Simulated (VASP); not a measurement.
Runs of VASP 6.6.1 on CoO. The structure is cubic, space group Fm-3m (No. 225). The conventional cell has a = 4.263 Å, b = 4.263 Å, c = 4.263 Å, α = 90.00°, β = 90.00°, γ = 90.00°. Co (site symmetry m-3m) has 6 O at 2.13 Å within 2.8 Å. Within 2.8 Å of O (site symmetry m-3m) lie 6 Co at 2.13 Å. 

```csv
fixed moment (μB),pressure (GPa),moment (μB)
0.5,-27.1,0.50
3.0,-10.7,3.00
1.5,(b),1.50
1.0,-25.7,1.00
2.5,(a),2.50
```

Alike in all rows: task single point; level PBEsol; potentials or basis VASP PAW PBE potentials, release 64 (Co, O); spin collinear, ferromagnetic start; cell as given; k mesh 9 × 9 × 9; cutoff (eV) 600; smearing fermi-dirac 0.1 eV.

Estimate the missing entries.

(a) -15.2; (b) -22.9.

Caveats: the cell stands under tension; the PAW data sets were made with another functional, which shifts forces and pressure a little; the total moment is fixed, so each spin has its own Fermi level and the state may be an excited one; a cell with one magnetic atom can't hold antiferromagnetic order, which such compounds often take.

Cost: 5 timed runs behind this (PBEsol single point; inputs of 2 atoms) took 10 to 28 s of wall time each (median 21 s), on one MPI rank of Intel Xeon 8481C. Launch command: `mpirun -np 1 vasp_std > vasp.out`. The hosts were shared with other jobs.
